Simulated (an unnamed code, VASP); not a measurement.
## Two plane-wave programs on BiW

INCAR

```
PREC = Accurate ; ENCUT = 520
EDIFF = 1E-6 ; ISMEAR = 1
SIGMA = 0.05 ; LREAL = F
LASPH = T ; NELM = 60
ALGO = Normal ; ISIF = 2
LWAVE = F ; LCHARG = T
GGA = PE ; LELF = T
LVHAR = T ; NBANDS = 37
```

Contents of KPOINTS:

```
regular mesh
0
Gamma
  10 10 6
```

File POSCAR:

```
BiW
1.0
    4.6262075996      0.0000000000      0.0000000000
   -2.3131037998      4.0064133044      0.0000000000
    0.0000000000      0.0000000000      5.1528347002
W Bi
2 2
Direct
    0.0000000000      0.0000000000      0.0000000000
    0.0000000000      0.0000000000      0.5000000000
    0.3333333333      0.6666666667      0.2500000000
    0.6666666667      0.3333333333      0.7500000000
```

Input for the unnamed code:

```yaml
crystal:
  lattice:
    - [4.62620759958, 0.0, 0.0]
    - [-2.31310379979, 4.006413304417, 0.0]
    - [0.0, 0.0, 5.1528347002]
  atoms:
    - { symbol: W, position: [0.0, 0.0, 0.0] }
    - { symbol: W, position: [0.0, 0.0, 0.5] }
    - { symbol: Bi, position: [0.3333333333333, 0.6666666666667, 0.25] }
    - { symbol: Bi, position: [0.6666666666667, 0.3333333333333, 0.75] }
basis:
  ecutwfc: 420
  ecutrho_ratio: 4
kpoints:
  mp_grid: { grid: [10, 10, 6] }
hamiltonian:
  xc: pbe
scf:
  occupations: { method: methfessel_paxton, width: 0.05 }
output:
  forces: true
  stress: true
```

Alike in both runs: task single point; functional PBE; k mesh 10 × 10 × 6; occupations methfessel-paxton of order 1, width 0.05 eV; no spin polarisation.

|  | VASP | unnamed code |
| --- | --- | --- |
| version | VASP 6.6.1 | unnamed code |
| potentials or method | VASP PAW PBE potentials, release 64 (W_sv, Bi_d) | scalar-relativistic, plane waves, PAW |
| plane-wave cutoff (eV) | 520 | 420 |
| valence electrons in the cell | 58 | 58 |

|  | VASP | unnamed code | unnamed code less VASP |
| --- | --- | --- | --- |
| pressure (GPa) | 0.1 | 0.0 | -0.12 |
| traceless stress, the component that is largest in VASP (GPa) | 0.19 | 0.02 | -0.168 |

With one functional, cell and mesh, what is left measures potentials, basis and numerics.

Neither program's run includes spin-orbit coupling.

Run times:

- unnamed code: 4.5 s of wall time on 2 threads of an Arm Neoverse V2, started by `dft run input.yaml --threads 2 --pin off --max-ram 2662MiB --backend cpu --events-out ev --progress --plain --runs-dir out`.

Each time is that of a single run on a shared host, so it is rough. A run may also have computed things that aren't shown. The unnamed code was a development build. These times show the scale of the cost.
